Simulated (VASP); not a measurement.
# Hg2O (Pn-3m) in VASP: single point with PBE

Aim: the single point of Hg2O with PBE.

Everything below comes from runs of VASP 6.6.1. Logs are shortened: lines on timing, memory, paths and dates and some standing lists are left out, and cuts for length are marked.

## (1) The cell of the first run

The structure is cubic, space group Pn-3m (No. 224). Conventional cell: a = 5.250 Å, b = 5.250 Å, c = 5.250 Å, α = 90.00°, β = 90.00°, γ = 90.00°. Within 3.0 Å of Hg (site symmetry -3m) lie 2 O at 2.27 Å. O (site symmetry -43m) has 4 Hg at 2.27 Å within 3.0 Å.

The cell was generated, and may not be a known phase.

## (2) Single point, PBE

The input, INCAR:

```
ALGO = Normal
EDIFF = 1E-6
ENCUT = 600
GGA = PE
GGA_COMPAT = False
ISIF = 2
ISMEAR = 0
LASPH = True
LCHARG = True
LELF = True
LREAL = False
LVHAR = True
LWAVE = False
NBANDS = 39
NELM = 120
PREC = Accurate
SIGMA = 0.15
```

The input, KPOINTS:

```
k-points
0
Gamma
  3 3 3
```

The input, POSCAR:

```
Hg2O
1.0
    5.2498526578      0.0000000000      0.0000000000
    0.0000000000      5.2498526578      0.0000000000
    0.0000000000      0.0000000000      5.2498526578
Hg O
4 2
Direct
    0.2500000000      0.2500000000      0.2500000000
    0.2500000000      0.7500000000      0.7500000000
    0.7500000000      0.7500000000      0.2500000000
    0.7500000000      0.2500000000      0.7500000000
    0.0000000000      0.0000000000      0.0000000000
    0.5000000000      0.5000000000      0.5000000000
```

Potentials or basis: VASP PAW PBE potentials, release 64 (Hg, O).

Started as:

```bash
cat potpaw_PBE.64/Hg/POTCAR potpaw_PBE.64/O/POTCAR > POTCAR
mpirun -np 1 vasp_std > vasp.out
```

OUTCAR:

```text
EDIFF = 1E-6
   ENCUT = 600
   GGA = PE
   ISIF = 2
   ISMEAR = 0
   LASPH = True
   LREAL = False
   NELM = 120
   PREC = Accurate

 ion  position               nearest neighbor table
   1  0.250  0.250  0.250-   5 2.27   6 2.27   4 3.71   2 3.71   3 3.71   2 3.71   4 3.71   2 3.71
                             3 3.71   2 3.71   3 3.71   4 3.71   4 3.71   3 3.71
   2  0.250  0.750  0.750-   5 2.27   6 2.27   4 3.71   1 3.71   3 3.71   1 3.71   3 3.71   1 3.71
                             4 3.71   1 3.71   3 3.71   4 3.71   3 3.71   4 3.71
   3  0.750  0.750  0.250-   5 2.27   6 2.27   4 3.71   1 3.71   2 3.71   2 3.71   4 3.71   1 3.71
                             4 3.71   4 3.71   1 3.71   2 3.71   2 3.71   1 3.71
   4  0.750  0.250  0.750-   5 2.27   6 2.27   3 3.71   1 3.71   2 3.71   1 3.71   3 3.71   2 3.71
                             3 3.71   3 3.71   1 3.71   2 3.71   1 3.71   2 3.71
   5  0.000  0.000  0.000-   1 2.27   2 2.27   3 2.27   4 2.27
   6  0.500  0.500  0.500-   1 2.27   2 2.27   3 2.27   4 2.27

  LATTYP: Found a simple cubic cell.
 ALAT       =     5.2498526578

  Lattice vectors:

 A1 = (   5.2498526578,   0.0000000000,   0.0000000000)
 A2 = (   0.0000000000,   5.2498526578,   0.0000000000)
 A3 = (   0.0000000000,   0.0000000000,   5.2498526578)

Analysis of symmetry for initial positions (statically):
=====================================================================
 Subroutine PRICEL returns:
 Original cell was already a primitive cell.

 Routine SETGRP: Setting up the symmetry group for a
 simple cubic supercell.

 Subroutine GETGRP returns: Found 48 space group operations
 (whereof 24 operations were pure point group operations)
 out of a pool of 48 trial point group operations.

The static configuration has the point symmetry T_d .
 The point group associated with its full space group is O_h .

Analysis of symmetry for dynamics (positions and initial velocities):
=====================================================================
 Subroutine PRICEL returns:
 Original cell was already a primitive cell.

 Routine SETGRP: Setting up the symmetry group for a
 simple cubic supercell.

 Subroutine GETGRP returns: Found 48 space group operations
 (whereof 24 operations were pure point group operations)
 out of a pool of 48 trial point group operations.

The dynamic configuration has the point symmetry T_d .
 The point group associated with its full space group is O_h .

 Subroutine INISYM returns: Found 48 space group operations
 (whereof 24 operations are pure point group operations),
 and found     1 'primitive' translations

----------------------------------------------------------------------------------------

                                     Primitive cell

  volume of cell :     144.6909

  direct lattice vectors                    reciprocal lattice vectors
     5.249852658  0.000000000  0.000000000     0.190481536  0.000000000  0.000000000
     0.000000000  5.249852658  0.000000000     0.000000000  0.190481536  0.000000000
     0.000000000  0.000000000  5.249852658     0.000000000  0.000000000  0.190481536

  length of vectors
     5.249852658  5.249852658  5.249852658     0.190481536  0.190481536  0.190481536

  position of ions in fractional coordinates (direct lattice)
     0.250000000  0.250000000  0.250000000
     0.250000000  0.750000000  0.750000000
     0.750000000  0.750000000  0.250000000
     0.750000000  0.250000000  0.750000000
     0.000000000  0.000000000  0.000000000
     0.500000000  0.500000000  0.500000000

  ion indices of the primitive-cell ions
   primitive index   ion index
                 1           1
                 2           2
                 3           3
                 4           4
                 5           5
                 6           6

----------------------------------------------------------------------------------------

 KPOINTS: k-points

Automatic generation of k-mesh.
 Grid dimensions read from file:
 generate k-points for:    3    3    3

 Generating k-lattice:

  Cartesian coordinates                     Fractional coordinates (reciprocal lattice)
     0.063493845  0.000000000  0.000000000     0.333333333  0.000000000  0.000000000
     0.000000000  0.063493845  0.000000000     0.000000000  0.333333333  0.000000000
     0.000000000  0.000000000  0.063493845     0.000000000  0.000000000  0.333333333

  Length of vectors
     0.063493845  0.063493845  0.063493845

  Shift w.r.t. Gamma in fractional coordinates (k-lattice)
     0.000000000  0.000000000  0.000000000

 Subroutine IBZKPT returns following result:
 ===========================================

 Found      4 irreducible k-points:

 Following reciprocal coordinates:
            Coordinates               Weight
  0.000000  0.000000  0.000000      1.000000
  0.333333  0.000000  0.000000      6.000000
  0.333333  0.333333  0.000000     12.000000
  0.333333  0.333333  0.333333      8.000000
   k-points           NKPTS =      4   k-points in BZ     NKDIM =      4   number of bands    NBANDS=     39
   number of dos      NEDOS =    301   number of ions     NIONS =      6
   total plane-waves  NPLWV =  74088
   dimension x,y,z NGX =    42 NGY =   42 NGZ =   42
   dimension x,y,z NGXF=    84 NGYF=   84 NGZF=   84
   ions per type =               4   2
   NGX,Y,Z   is equivalent  to a cutoff of  13.30, 13.30, 13.30 a.u.
   NGXF,Y,Z  is equivalent  to a cutoff of  26.60, 26.60, 26.60 a.u.
 SYSTEM =  unknown system
   PREC   = accura    normal or accurate (medium, high low for compatibility)
   ISTART =      0    job   : 0-new  1-cont  2-samecut
   ICHARG =      2    charge: 1-file 2-atom 10-const
   ISPIN  =      1    spin polarized calculation?
   LNONCOLLINEAR =      F non collinear calculations
   LSORBIT =      F    spin-orbit coupling
   LASPH  =      T    aspherical Exc in radial PAW
   ENCUT  =  600.0 eV  44.10 Ry    6.64 a.u.  10.49 10.49 10.49*2*pi/ulx,y,z
   NELM   =    120;   NELMIN=  2; NELMDL= -5     # of ELM steps
   EDIFF  = 0.1E-05   stopping-criterion for ELM
   LREAL  =      F    real-space projection
   EDIFFG = 0.1E-04   stopping-criterion for IOM
   NSW    =      0    number of steps for IOM
   IBRION =     -1    ionic relax: 0-MD 1-quasi-New 2-CG
   NFREE  =      0    steps in history (QN), initial steepest desc. (CG)
   ISIF   =      2    stress and relaxation
   ISYM   =      2    0-nonsym 1-usesym 2-fastsym
   POTIM  = 0.5000    time-step for ionic-motion
   TEBEG  =    0.0;   TEEND  =   0.0 temperature during run
   PSTRESS=    0.0 pullay stress
   NELECT =      60.0000    total number of electrons
   NUPDOWN=      -1.0000    fix difference up-down
   EMIN   =  10.00;   EMAX   =-10.00  energy-range for DOS
   EFERMI =   0.00;   METHOD = LEGACY
   ISMEAR =     0;   SIGMA  =   0.15  broadening in eV -4-tet -1-fermi 0-gaus
   EFERMI_NEDOS =   21; number of points for ismear=-14 and -15
   IALGO  =     38    algorithm
   IMIX   =      4    mixing-type and parameters
     AMIX     =   0.40;   BMIX     =  1.00
     AMIX_MAG =   1.60;   BMIX_MAG =  1.00
  volume/ion in A,a.u.               =      24.12       162.74
  Fermi-wavevector in a.u.,A,eV,Ry     =   1.220801  2.306979 20.277505  1.490355
  Thomas-Fermi vector in A             =   2.356005
   LORBIT       =      0    0 simple, 1 ext, 2 COOP (PROOUT), +10 PAW based schemes
   GGA     = PE    functional components
   LHFCALC =     F    Hartree Fock is set to
   AEXX    =    0.0000 exact exchange contribution
   IVDW    =     0    specifies the selected vdW correction
   LEPSILON=     F    determine dielectric tensor
   LRPA    =     F    only Hartree local field effects (RPA)
 non-spin polarized calculation
 Gauss-broadening in eV      SIGMA  =   0.15
  energy-cutoff  :      600.00
  volume of cell :      144.69
 maximum number of plane-waves:      4853
 NGX is ok and might be reduce to    42

 number of electron      60.0000000 magnetization

 Free energy of the ion-electron system (eV)
  ---------------------------------------------------
  ext. energy  EPLUGINS =         0.00000000
  ---------------------------------------------------
  free energy    TOTEN  =       -10.17965330 eV

  energy without entropy =      -10.17279782  energy(sigma->0) =      -10.17622556

 E-fermi :   1.5839     XC(G=0):  -9.3555

 val. band max:        1.5818948536   @ k =   0.0000   0.0000   0.0000
 cond. band min:       1.9527486932   @ k =   0.3333   0.3333   0.0000
 fundamental gap:      0.3708538397
 Fermi energy:         1.5839222147

 k-point     1 :       0.0000    0.0000    0.0000
  band No.  band energies     occupation
      1     -17.5335      2.00000
      2     -17.1299      2.00000
      3      -6.6591      2.00000
      4      -6.6591      2.00000
      5      -6.6591      2.00000
      6      -5.7390      2.00000
[... 31 lines left out ...]
     38       6.6093      0.00000
     39       9.6637      0.00000

 k-point     2 :       0.3333    0.0000    0.0000
  band No.  band energies     occupation
      1     -17.4355      2.00000
      2     -17.2338      2.00000
      3      -6.4351      2.00000
      4      -6.4351      2.00000
      5      -6.2905      2.00000
      6      -5.7251      2.00000
[... 31 lines left out ...]
     38       7.6417      0.00000
     39       7.6428      0.00000

 k-point     3 :       0.3333    0.3333    0.0000
  band No.  band energies     occupation
      1     -17.3842      2.00000
      2     -17.2833      2.00000
      3      -6.4370      2.00000
      4      -6.3441      2.00000
      5      -5.9352      2.00000
      6      -5.8469      2.00000
[... 31 lines left out ...]
     38       7.2111      0.00000
     39       7.8306      0.00000

 k-point     4 :       0.3333    0.3333    0.3333
  band No.  band energies     occupation
      1     -17.4507      2.00000
      2     -17.2087      2.00000
      3      -6.5016      2.00000
      4      -6.5016      2.00000
      5      -6.2688      2.00000
      6      -5.6782      2.00000
[... 31 lines left out ...]
     38       7.5745      0.00000
     39       8.8251      0.00000

------------------------ aborting loop because EDIFF is reached ----------------------------------------

  FORCE on cell =-STRESS in cart. coord.  units (eV):
  Direction    XX          YY          ZZ          XY          YZ          ZX
  --------------------------------------------------------------------------------------
  -------------------------------------------------------------------------------------
  Total        0.9507043      0.9507043      0.9507043     -0.0000000     -0.0000000      0.0000000
  in kB       10.5272442     10.5272442     10.5272442     -0.0000000     -0.0000000      0.0000000
  external PRESSURE =      10.5272442 kB  Pullay stress =       0.0000000 kB

 VOLUME and BASIS-vectors are now :
 -----------------------------------------------------------------------------
  energy-cutoff  :      600.00
  volume of cell :      144.69
      direct lattice vectors                 reciprocal lattice vectors
     5.249852658  0.000000000  0.000000000     0.190481536  0.000000000  0.000000000
     0.000000000  5.249852658  0.000000000     0.000000000  0.190481536  0.000000000
     0.000000000  0.000000000  5.249852658     0.000000000  0.000000000  0.190481536

 POSITION                                       TOTAL-FORCE (eV/Angst)
 -----------------------------------------------------------------------------------
      1.31246      1.31246      1.31246        -0.000000      0.000000     -0.000000
      1.31246      3.93739      3.93739         0.000000      0.000000     -0.000000
      3.93739      3.93739      1.31246         0.000000      0.000000      0.000000
      3.93739      1.31246      3.93739        -0.000000     -0.000000      0.000000
      0.00000      0.00000      0.00000        -0.000000     -0.000000     -0.000000
      2.62493      2.62493      2.62493         0.000000     -0.000000     -0.000000
 -----------------------------------------------------------------------------------
    total drift:                                0.000000      0.000000     -0.000000

  FREE ENERGIE OF THE ION-ELECTRON SYSTEM (eV)
  ---------------------------------------------------
  free  energy   TOTEN  =       -10.1796533013 eV

  energy  without entropy=      -10.1727978249  energy(sigma->0) =      -10.17622556
```

It took 31 s on 1 thread of Intel Xeon (Emerald Rapids), shared host; peak memory 0.25 GiB.

What came out:

- Free energy: -10.1797 eV
- Pressure: 1.1 GPa
- Band gap on the k mesh: zero (filled and empty bands touch)

Caveat: the k points lie up to 0.40 Å⁻¹ apart; semilocal functionals underestimate gaps, and a narrow one can read as zero; spin-orbit coupling is left out, which moves the levels of the heavy elements.

The gap in the log of VASP goes by the Fermi energy; the results here count the filled bands.